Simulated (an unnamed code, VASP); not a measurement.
**SiO2 in VASP and in the unnamed code**

```xyz
24
Lattice="-4.8924 4.8924 4.8924 4.8924 -4.8924 4.8924 4.8924 4.8924 -4.8924" Properties=species:S:1:pos:R:3 pbc="T T T"
Si    1.5359    1.5359    1.5359
Si    1.5359   -1.5359    1.5359
Si    1.5359    1.5359   -1.5359
Si   -1.5359    1.5359    1.5359
Si    3.3564    3.3564   -3.3564
Si   -3.3564    3.3564    3.3564
Si    3.3564   -3.3564    3.3564
Si    3.3564    3.3564    3.3564
O     2.4462    2.4462    2.4462
O     2.4462   -2.4462    2.4462
O     2.4462    2.4462   -2.4462
O    -2.4462    2.4462    2.4462
O     1.8627    1.8627    0.0000
O     1.8627    0.0000    1.8627
O    -3.0296    4.8924    3.0296
O     4.8924   -3.0296    3.0296
O     0.0000    1.8627    1.8627
O     3.0296   -3.0296    4.8924
O    -3.0296    3.0296    4.8924
O     3.0296    4.8924   -3.0296
O     4.8924    3.0296    3.0296
O     3.0296    4.8924    3.0296
O     4.8924    3.0296   -3.0296
O     3.0296    3.0296    4.8924
```

Alike in both runs: functional r2SCAN; k mesh 4 × 4 × 4; occupations gaussian, width 0.02 eV; no spin polarisation.

The unnamed code relaxed the structure, and its values are those at the end. VASP's run is a single point on that final structure, the one shown.

```csv
,VASP,unnamed code
version,VASP 6.6.1,unnamed code
potentials or method,"VASP PAW PBE potentials, release 64 (Si, O)","scalar-relativistic, plane waves, PAW"
plane-wave cutoff (eV),520,500
valence electrons in the cell,128,128
```

```tsv
	VASP	unnamed code	unnamed code less VASP
gap on the k mesh at the Fermi level (eV)	6.28	6.29	+0.012
least direct gap on the mesh (eV)	6.28	6.29	+0.012
pressure (GPa)	3.4	3.3	-0.13
rms of the force components (eV/Å)	0.030	0.001	-0.0285
```

VASP's potentials were made for PBE, not for r2SCAN. The functional is the same, so the differences come from potentials, cutoffs and numerics. The unnamed code's warnings: stress scf threshold loose.

Cost of the runs:

- unnamed code: 107 s of wall time on 4 threads of an Intel Xeon at 2.5 GHz (Skylake/Cascade Lake), started by `dft run input.yaml --threads 4 --pin off --max-ram 10240MiB --backend cpu --events-out ev --progress --plain --runs-dir out`.

Each time is that of a single run on a shared host, so it is rough. The unnamed code's time covers its whole relaxation, of 4 steps. The unnamed code was a development build.
